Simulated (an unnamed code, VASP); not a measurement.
**Two plane-wave programs on WS2**

```
W S
1.0
     3.32100    0.00000    0.00000
    -1.66050    2.87607    0.00000
     0.00000    0.00000   21.14748
W S
2 4
Direct
  0.33333 0.66667 0.63458
  0.66667 0.33333 0.36542
  0.33333 0.66667 0.29895
  0.66667 0.33333 0.56805
  0.33333 0.66667 0.43195
  0.66667 0.33333 0.70105
```

Alike in both runs: task single point; functional PBEsol; k mesh 12 × 12 × 2; occupations gaussian, width 0.05 eV; no spin polarisation.

|  | VASP | unnamed code |
| --- | --- | --- |
| version | VASP 6.6.1 | unnamed code |
| potentials or method | VASP PAW PBE potentials, release 64 (W_sv, S) | scalar-relativistic, plane waves, PAW |
| plane-wave cutoff (eV) | 520 | 420 |
| valence electrons in the cell | 52 | 52 |

```csv
,VASP,unnamed code,unnamed code less VASP
gap on the k mesh at the Fermi level (eV),none,none,-
rms of the force components (eV/Å),1.004,0.995,-0.0092
```

VASP's potentials were made for PBE, not for PBEsol. Atom by atom the forces differ by 0.009 eV/Å (rms over components). A gap of «none» marks a metal or a gap that the smearing closes. The functional is the same, so the differences come from potentials, cutoffs and numerics. The unnamed code's warnings: xc potential rough in thin density.

Spin-orbit coupling is off throughout.

Run times:

|  | VASP | unnamed code |
| --- | --- | --- |
| wall time | not given | 12 s |
| run on | 1 core | 1 thread |
| processor | AMD EPYC 9R45 (Zen 5) | Intel Xeon Platinum 8488C (Sapphire Rapids) |
| launch command | `mpirun -np 1 vasp_std > vasp.out` | `dft run input.yaml --threads 1 --pin off --max-ram 2560MiB --backend cpu --events-out ev --progress --plain --runs-dir out` |

Each time is that of a single run on a host shared with other jobs, which can slow it. A run may also have computed things that aren't shown. The unnamed code was a development build. These times show the scale of the cost.
